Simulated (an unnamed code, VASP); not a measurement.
One calculation of ZrO2, two programs

The input INCAR:

```
SYSTEM = ZrO2
  PREC = Accurate
  ENCUT = 600
  EDIFF = 1E-6
  ISMEAR = 0
  SIGMA = 0.05
  LREAL = .FALSE.
  LASPH = .TRUE.
  NELM = 200
  ALGO = Normal
  ISIF = 2
  LWAVE = .FALSE.
  LCHARG = .FALSE.
  LMAXMIX = 4
  LDAU = .TRUE.
  LDAUTYPE = 2
  LDAUL = 2 -1
  LDAUU = 8 0
  LDAUJ = 0 0
  LDAUPRINT = 1
  GGA = PE
  NBANDS = 19
  GGA_COMPAT = .FALSE.
```

The input KPOINTS:

```
regular mesh
0
G
  8 8 8
  0 0 0
```

The input POSCAR:

```
ZrO2
1.0
    0.0000000000      2.6110500000      2.5730250000
    2.6110500000      0.0000000000      2.5730250000
    2.6110500000      2.6110500000      0.0000000000
Zr O
1 2
Direct
    0.0000000000      0.0000000000      0.0000000000
    0.2500000000      0.2500000000      0.2500000000
    0.7500000000      0.7500000000      0.7500000000
```

Input for the unnamed code:

```yaml
crystal:
  lattice:
    - [0.0, 2.61105, 2.573025]
    - [2.61105, 0.0, 2.573025]
    - [2.61105, 2.61105, 0.0]
  atoms:
    - { symbol: Zr, position: [0.0, 0.0, 0.0] }
    - { symbol: O, position: [0.25, 0.25, 0.25] }
    - { symbol: O, position: [0.75, 0.75, 0.75] }
basis:
  ecutwfc: 420
kpoints:
  mp_grid: { grid: [8, 8, 8] }
hamiltonian:
  xc: pbe
  hubbard: { sites: [{ species: Zr, l: d, u_eff: 8.0 }], double_counting: fll }
scf:
  occupations: { method: gaussian, width: 0.05 }
output:
  forces: true
  eigenvalues: true
  stress: true
```

Alike in both runs: task single point; functional PBE; k mesh 8 × 8 × 8; occupations gaussian, width 0.05 eV; no spin polarisation; Hubbard terms Zr d U = 8.0 eV.

```csv
,VASP,unnamed code
version,VASP 6.6.1,unnamed code
potentials or method,"VASP PAW PBE potentials, release 64 (Zr_sv, O), cutoff 600 eV","scalar-relativistic, plane waves, PAW"
valence electrons in the cell,24,24
```

VASP gave:

```
gap on the k mesh at the Fermi level (eV)                     : 4.46
pressure (GPa)                                                : 5.0
traceless stress, the component that is largest in VASP (GPa) : 3.94
```

Q: What did the unnamed code give for the same quantities?

A: gap on the k mesh at the Fermi level (eV): 5.06; pressure (GPa): 0.3; traceless stress, the component that is largest in VASP (GPa): 3.99.

The programs project onto different local orbitals, so the same U acts differently, and such runs can settle in different states.

How long it took:

|  | unnamed code | VASP |
| --- | --- | --- |
| wall time | 4.3 s | not given |
| run on | 1 thread | 1 core |
| processor | Intel Xeon at 2.7 GHz | Intel Xeon 8259CL |
| launch command | `dft run input.yaml --threads 1 --pin off --max-ram 2560MiB --backend cpu --events-out ev --progress --plain --runs-dir out` | `mpirun -np 1 vasp_std > vasp.out` |

Each run was timed once on a shared host, so it is rough. A time includes anything else that the run computed. The unnamed code was a development build.
